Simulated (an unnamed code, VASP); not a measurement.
**AlFe: VASP beside the unnamed code**

Contents of INCAR:

```
ALGO = Normal ; EDIFF = 1E-6
ENCUT = 520 ; GGA = PE
ISIF = 2 ; ISMEAR = 0
ISPIN = 2 ; LASPH = T
LCHARG = F ; LMAXMIX = 4
LORBIT = 11 ; LREAL = F
LWAVE = F ; MAGMOM = 0 0.85
NBANDS = 16 ; NELM = 150
PREC = Accurate ; SIGMA = 0.15
```

The input KPOINTS:

```
k-points
0
Gamma
  18 18 18
```

Contents of POSCAR:

```
AlFe
1.0
    3.2665289966      0.0000000000      0.0000000000
    0.0000000000      3.2665289966      0.0000000000
    0.0000000000      0.0000000000      2.3094360006
Al Fe
1 1
Direct
    0.0000000000      0.0000000000      0.0000000000
    0.5000000000      0.5000000000      0.5000000000
```

Input for the unnamed code:

```yaml
crystal:
  lattice:
    - [3.2665289966, 0.0, 0.0]
    - [0.0, 3.2665289966, 0.0]
    - [0.0, 0.0, 2.3094360006]
  atoms:
    - { symbol: Al, position: [0.0, 0.0, 0.0] }
    - { symbol: Fe, position: [0.5, 0.5, 0.5], spin: 0.85 }
basis:
  ecutwfc: 420
kpoints:
  mp_grid: { grid: [18, 18, 18] }
hamiltonian:
  xc: pbe
scf:
  occupations: { method: gaussian, width: 0.15 }
output:
  forces: true
  stress: true
  eigenvalues: true
  populations: true
magnetization:
  spin_polarized: true
```

Alike in both runs: task single point; functional PBE; k mesh 18 × 18 × 18; occupations gaussian, width 0.15 eV; collinear spin.

```csv
,VASP,unnamed code
version,VASP 6.6.1,unnamed code
potentials or method,"VASP PAW PBE potentials, release 64 (Al, Fe)","scalar-relativistic, plane waves, PAW"
plane-wave cutoff (eV),520,420
valence electrons in the cell,11,19
```

```csv
,VASP,unnamed code,unnamed code less VASP
gap on the k mesh at the Fermi level (eV),none,none,-
pressure (GPa),14.8,14.9,+0.11
"traceless stress, the component that is largest in VASP (GPa)",49.18,49.42,+0.234
net moment per atom (μB),0.88,0.88,+0.002
size of the moment on the site where the two differ most (μB),1.81,1.77,-0.047
```

Site moments also hang on the region over which each program counts them. A gap of «none» marks a metal or a gap that the smearing closes. VASP's potentials hold 11 valence electrons a cell and the unnamed code's 19, so a difference there can come from the potentials and not from the codes.
